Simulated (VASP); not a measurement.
**TbO: relaxation of cell and atoms with PBE**

Crystal: TbO.

```xyz
4
Lattice="1.6336 -6.5709 0.0000 1.6336 6.5709 0.0000 0.0000 0.0000 3.2536" Properties=species:S:1:pos:R:3 pbc="T T T"
Tb    1.6336    4.7380    0.8134
Tb    1.6336   -4.7380    2.4402
O     1.6336    2.3775    0.8134
O     1.6336   -2.3775    2.4402
```

The cell was generated, and may not be a known phase.

```
Program                : VASP 6.6.1
Task                   : relaxation of cell and atoms
Functional             : PBE
Potentials or basis    : VASP PAW PBE potentials, release 64 (Tb_3, O), 4f in core
Cutoff                 : 600 eV
k mesh                 : 6 × 6 × 6
Occupations            : gaussian, width 0.1 eV
Spin                   : no spin polarisation
Dipole correction      : no
Further INCAR settings : ALGO = Normal; EDIFF = 1e-07; IBRION = 2; EDIFFG = -0.04; NSW = 90; ISIF = 3
```

- Relaxed volume: 17.69 Å³/atom
- Relaxed cell: a = 6.822 Å, b = 6.822 Å, c = 3.262 Å, α = 90.00°, β = 90.00°, γ = 152.22°
- Space group after relaxing (to 0.1 Å): Cmcm (No. 63)
- Energy gained by relaxing: 1.7 meV/atom
- Ionic steps: 7
- Pressure after relaxing: 0.1 GPa
- Largest force after relaxing: 0.022 eV/Å
- Band gap on the k mesh: zero (bands 15 and 16 overlap by 2.49 eV)

Forces on the atoms (eV/Å):
```
Tb   0.000  0.008  0.000
Tb   0.000 -0.008  0.000
O    0.000  0.022  0.000
O    0.000 -0.022  0.000
```

Stress tensor (GPa, compression positive):
```
0.01 0.00 0.00
0.00 0.10 0.00
0.00 0.00 0.15
```

The path:
| step | energy change (eV) | largest force (eV/Å) | pressure (GPa) | volume (Å³) |
| --- | --- | --- | --- | --- |
| 1 | 0.0000 | 0.2050 | 0.41 | 69.85 |
| 2 | -0.0045 | 0.1231 | 0.10 | 70.31 |
| 3 | -0.0057 | 0.0783 | -0.27 | 70.89 |
| 4 | -0.0059 | 0.0573 | -0.17 | 70.73 |
| 5 | -0.0064 | 0.0478 | 0.28 | 70.58 |
| 6 | -0.0064 | 0.0486 | 0.26 | 70.60 |
| 7 | -0.0067 | 0.0216 | 0.09 | 70.74 |

Final structure:
```
CELL_PARAMETERS angstrom
1.63753 -6.62234 0.00000
1.63753 6.62234 0.00000
0.00000 0.00000 3.26164
ATOMIC_POSITIONS crystal
Tb 0.14142 0.85858 0.25000
Tb 0.85858 0.14142 0.75000
O 0.31913 0.68087 0.25000
O 0.68087 0.31913 0.75000
```

Levels at points of the mesh, in eV from the Fermi level:
```tsv
k point	band 12	band 13	band 14	band 15	band 16	band 17	band 18	band 19
(0.00, 0.00, 0.00)	-4.82	-4.13	-4.13	-2.38	-1.61	-0.79	2.84	3.08
(0.50, 0.00, 0.00)	-5.90	-5.31	-5.17	-0.06	0.33	2.23	2.51	3.04
(0.50, 0.50, 0.00)	-5.01	-4.14	-4.13	-1.62	-1.01	-0.80	1.97	3.06
(0.00, 0.00, 0.50)	-5.94	-5.18	-5.18	-0.37	-0.37	2.78	2.78	3.58
(0.50, 0.00, 0.50)	-5.31	-4.32	-4.32	0.88	0.88	1.37	1.37	4.08
(0.50, 0.50, 0.50)	-5.93	-5.29	-5.29	0.48	0.48	2.43	2.43	4.01
```

It took 8 min on 1 thread of AMD EPYC 9R45 96-Core Processor (Zen 5) (shared host), peak memory 0.3 GiB.

Caveat: spin-orbit coupling is left out, which moves the levels of the heavy elements; the 4f electrons are frozen in the core, so they carry no moment and show no levels; the run has no spin polarisation. With open d or f shells a metallic result of PBE can be an artefact of self-interaction; +U or a hybrid may open a gap.
